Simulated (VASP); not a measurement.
# TiTe (Pm-3m) in VASP: notebook, part 2 of 2

VASP 6.6.1. The steps go on from the part before.

## (3) Single point, PBEsol

This run uses another cell than the first one, of 18.47 Å³/atom.

Input file INCAR:

```
ALGO     = Normal         # electronic algorithm
EDIFF    = 1E-6           # SCF threshold, eV
ENCUT    = 500            # plane-wave cutoff, eV
GGA      = PS             # functional
GGA_COMPAT= False        
ISIF     = 2              # what is computed and relaxed
ISMEAR   = -1             # smearing method
LASPH    = True           # aspherical terms in the spheres
LCHARG   = False          # write CHGCAR
LREAL    = False          # projectors in reciprocal space
LWAVE    = False          # write WAVECAR
NBANDS   = 16             # bands
NELM     = 120            # most SCF steps
PREC     = Accurate       # precision mode
SIGMA    = 0.05           # smearing width, eV
```

Input file KPOINTS:

```
k-points
0
Gamma
  7 7 7
```

Input file POSCAR:

```
TiTe
1.0
    3.3303241221      0.0000000000      0.0000000000
    0.0000000000      3.3303241221      0.0000000000
    0.0000000000      0.0000000000      3.3303241221
Ti Te
1 1
Direct
    0.0000000000      0.0000000000      0.0000000000
    0.5000000000      0.5000000000      0.5000000000
```

Potentials or basis: VASP PAW PBE potentials, release 64 (Ti_sv, Te).

Run with:

```bash
cat potpaw_PBE.64/Ti_sv/POTCAR potpaw_PBE.64/Te/POTCAR > POTCAR
mpirun -np 1 vasp_std > vasp.out
```

OUTCAR:

```text
EDIFF = 1E-6
   ENCUT = 500
   GGA = PS
   ISIF = 2
   ISMEAR = -1
   LASPH = True
   LREAL = False
   NELM = 120
   PREC = Accurate

 ion  position               nearest neighbor table
   1  0.000  0.000  0.000-   2 2.88   2 2.88   2 2.88   2 2.88   2 2.88   2 2.88   2 2.88   2 2.88

   2  0.500  0.500  0.500-   1 2.88   1 2.88   1 2.88   1 2.88   1 2.88   1 2.88   1 2.88   1 2.88

  LATTYP: Found a simple cubic cell.
 ALAT       =     3.3303241221

  Lattice vectors:

 A1 = (   3.3303241221,   0.0000000000,   0.0000000000)
 A2 = (   0.0000000000,   3.3303241221,   0.0000000000)
 A3 = (   0.0000000000,   0.0000000000,   3.3303241221)

Analysis of symmetry for initial positions (statically):
=====================================================================
 Subroutine PRICEL returns:
 Original cell was already a primitive cell.

 Routine SETGRP: Setting up the symmetry group for a
 simple cubic supercell.

 Subroutine GETGRP returns: Found 48 space group operations
 (whereof 48 operations were pure point group operations)
 out of a pool of 48 trial point group operations.

The static configuration has the point symmetry O_h .

Analysis of symmetry for dynamics (positions and initial velocities):
=====================================================================
 Subroutine PRICEL returns:
 Original cell was already a primitive cell.

 Routine SETGRP: Setting up the symmetry group for a
 simple cubic supercell.

 Subroutine GETGRP returns: Found 48 space group operations
 (whereof 48 operations were pure point group operations)
 out of a pool of 48 trial point group operations.

The dynamic configuration has the point symmetry O_h .

 Subroutine INISYM returns: Found 48 space group operations
[... 104 lines left out ...]
   NUPDOWN=      -1.0000    fix difference up-down
   EMIN   =  10.00;   EMAX   =-10.00  energy-range for DOS
   EFERMI =   0.00;   METHOD = LEGACY
   ISMEAR =    -1;   SIGMA  =   0.05  broadening in eV -4-tet -1-fermi 0-gaus
   EFERMI_NEDOS =   21; number of points for ismear=-14 and -15
   IALGO  =     38    algorithm
   IMIX   =      4    mixing-type and parameters
     AMIX     =   0.40;   BMIX     =  1.00
     AMIX_MAG =   1.60;   BMIX_MAG =  1.00
  volume/ion in A,a.u.               =      18.47       124.63
  Fermi-wavevector in a.u.,A,eV,Ry     =   1.288287  2.434509 22.581350  1.659682
  Thomas-Fermi vector in A             =   2.420250
   LORBIT       =      0    0 simple, 1 ext, 2 COOP (PROOUT), +10 PAW based schemes
   GGA     = PS    functional components
   LHFCALC =     F    Hartree Fock is set to
   AEXX    =    0.0000 exact exchange contribution
   IVDW    =     0    specifies the selected vdW correction
   LEPSILON=     F    determine dielectric tensor
   LRPA    =     F    only Hartree local field effects (RPA)
 non-spin polarized calculation
  energy-cutoff  :      500.00
  volume of cell :       36.94
 maximum number of plane-waves:       947
   NGX = 13   NGY = 13   NGZ = 13

 number of electron      18.0000000 magnetization

 Free energy of the ion-electron system (eV)
  ---------------------------------------------------
  ext. energy  EPLUGINS =         0.00000000
  ---------------------------------------------------
  free energy    TOTEN  =       -12.88243641 eV

  energy without entropy =      -12.86663074  energy(sigma->0) =      -12.87453358

 E-fermi :  11.3044     XC(G=0): -11.7667

 val. band max:       11.2981791438   @ k =   0.1429   0.1429   0.1429
 cond. band min:      11.3786410180   @ k =   0.2857   0.2857   0.2857
 fundamental gap:      0.0804618743
 Fermi energy:        11.3044154990

 k-point     1 :       0.0000    0.0000    0.0000
  band No.  band energies     occupation
      1     -45.5453      2.00000
      2     -21.8951      2.00000
      3     -21.8951      2.00000
      4     -21.8951      2.00000
      5      -3.2549      2.00000
      6       9.6517      2.00000
[... 357 lines left out ...]
      3     -21.9709      2.00000
      4     -21.9709      2.00000
      5       1.0716      2.00000
      6       5.5706      2.00000
[... 8 lines left out ...]
     15      15.5533      0.00000
     16      15.8088      0.00000

------------------------ aborting loop because EDIFF is reached ----------------------------------------

  FORCE on cell =-STRESS in cart. coord.  units (eV):
  Direction    XX          YY          ZZ          XY          YZ          ZX
  --------------------------------------------------------------------------------------
  -------------------------------------------------------------------------------------
  Total        1.1905908      1.1905908      1.1905908      0.0000000      0.0000000      0.0000000
  in kB       51.6432525     51.6432525     51.6432525      0.0000000      0.0000000      0.0000000
  external PRESSURE =      51.6432525 kB  Pullay stress =       0.0000000 kB

 VOLUME and BASIS-vectors are now :
 -----------------------------------------------------------------------------
  energy-cutoff  :      500.00
  volume of cell :       36.94
      direct lattice vectors                 reciprocal lattice vectors
     3.330324122  0.000000000  0.000000000     0.300271074  0.000000000  0.000000000
     0.000000000  3.330324122  0.000000000     0.000000000  0.300271074  0.000000000
     0.000000000  0.000000000  3.330324122     0.000000000  0.000000000  0.300271074

 POSITION                                       TOTAL-FORCE (eV/Angst)
 -----------------------------------------------------------------------------------
      0.00000      0.00000      0.00000         0.000000      0.000000      0.000000
      1.66516      1.66516      1.66516         0.000000      0.000000      0.000000
 -----------------------------------------------------------------------------------
    total drift:                               -0.000000      0.000000      0.000000

  FREE ENERGIE OF THE ION-ELECTRON SYSTEM (eV)
  ---------------------------------------------------
  free  energy   TOTEN  =       -12.8824364144 eV

  energy  without entropy=      -12.8666307364  energy(sigma->0) =      -12.87453358
```

OSZICAR:

```text
N       E                     dE             d eps       ncg     rms          rms(c)
DAV:   1     0.128121549742E+03    0.12812E+03   -0.86430E+03   648   0.114E+03
DAV:   2    -0.627601093257E+01   -0.13440E+03   -0.13023E+03   672   0.315E+02
DAV:   3    -0.140439184041E+02   -0.77679E+01   -0.76342E+01   952   0.707E+01
DAV:   4    -0.142325321910E+02   -0.18861E+00   -0.18849E+00   728   0.102E+01
DAV:   5    -0.142380655476E+02   -0.55334E-02   -0.55332E-02   912   0.176E+00    0.120E+01
DAV:   6    -0.130693785093E+02    0.11687E+01   -0.77538E+00   688   0.278E+01    0.518E+00
DAV:   7    -0.129037597366E+02    0.16562E+00   -0.94964E-01   696   0.103E+01    0.335E+00
DAV:   8    -0.128873949938E+02    0.16365E-01   -0.16109E-01   784   0.358E+00    0.714E-01
DAV:   9    -0.128824499625E+02    0.49450E-02   -0.18204E-02   752   0.154E+00    0.361E-01
DAV:  10    -0.128824927076E+02   -0.42745E-04   -0.22724E-03   800   0.539E-01    0.737E-02
DAV:  11    -0.128824510831E+02    0.41625E-04   -0.17665E-04   696   0.152E-01    0.472E-02
DAV:  12    -0.128824357127E+02    0.15370E-04   -0.42026E-05   840   0.503E-02    0.190E-02
DAV:  13    -0.128824364144E+02   -0.70176E-06   -0.21919E-06   672   0.125E-02
   1 F= -.12882436E+02 E0= -.12874534E+02  d E =-.158057E-01
```

It took 8.9 s on 1 thread of Intel Xeon 8481C, shared host; peak memory 0.14 GiB.

Results:

```yaml
Free_energy: -12.8824 eV
Pressure: 5.2 GPa
Band_gap_on_the_k_mesh: zero (bands 9 and 10 overlap by 1.67 eV)
```

Caveat: the cell stands under pressure; the PAW data sets were made with another functional, which shifts forces and pressure a little; spin-orbit coupling is left out, which moves the levels of the heavy elements.

The gap in the log of VASP goes by the Fermi energy; the results here count the filled bands.